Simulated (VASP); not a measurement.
Wanted: the native input for a VASP 6.6.1 run.

- Task: single point
- Functional: BLYP
- Potentials or basis: VASP PAW PBE potentials, release 64 (Fe)
- Cutoff: 520 eV
- k mesh: 15 × 15 × 15
- Occupations: fermi-dirac, width 0.1 eV
- Spin: no spin polarisation
- Dipole correction: no
- Further INCAR settings: ALGO = Normal; EDIFF = 1e-07; NBANDS = 10

The structure of Fe lies in POSCAR:

```
Fe
1.0
    2.3616687626      0.0000000000      0.0000000000
    0.0000000000      2.3616687626      0.0000000000
    0.0000000000      0.0000000000      2.3616687626
Fe
1
Direct
    0.0000000000      0.0000000000      0.0000000000
```

This cell differs from its parent crystal: volume scaled by 1.08.

One way to write it, as run:

INCAR

```
PREC = Accurate ; ENCUT = 520
EDIFF = 1E-7 ; ISMEAR = -1
SIGMA = 0.1 ; LREAL = F
LASPH = T ; NELM = 60
ALGO = Normal ; ISIF = 2
LWAVE = F ; LCHARG = F
GGA = B5 ; ALDAX = 1.0
AGGAX = 1.0 ; AGGAC = 1.0
ALDAC = 0.0 ; NBANDS = 10
```

KPOINTS

```
regular mesh
0
Gamma
  15 15 15
```

Potentials or basis: VASP PAW PBE potentials, release 64 (Fe).

Run with:

```bash
$ cat potpaw_PBE.64/Fe/POTCAR > POTCAR
$ mpirun -np 1 vasp_std > vasp.out
```

Results of the run:

* Pressure: -11.9 GPa
* Band gap on the k mesh: zero (band 4 reaches 6.77 eV, above the bottom of band 5 at 4.50 eV)

Caveat: the PAW data sets were made with another functional, which shifts forces and pressure a little; the run has no spin polarisation.

Wall time 7 s on 1 thread of Intel(R) Xeon(R) 6975P-C (Granite Rapids) (shared host), peak memory 0.12 GiB.
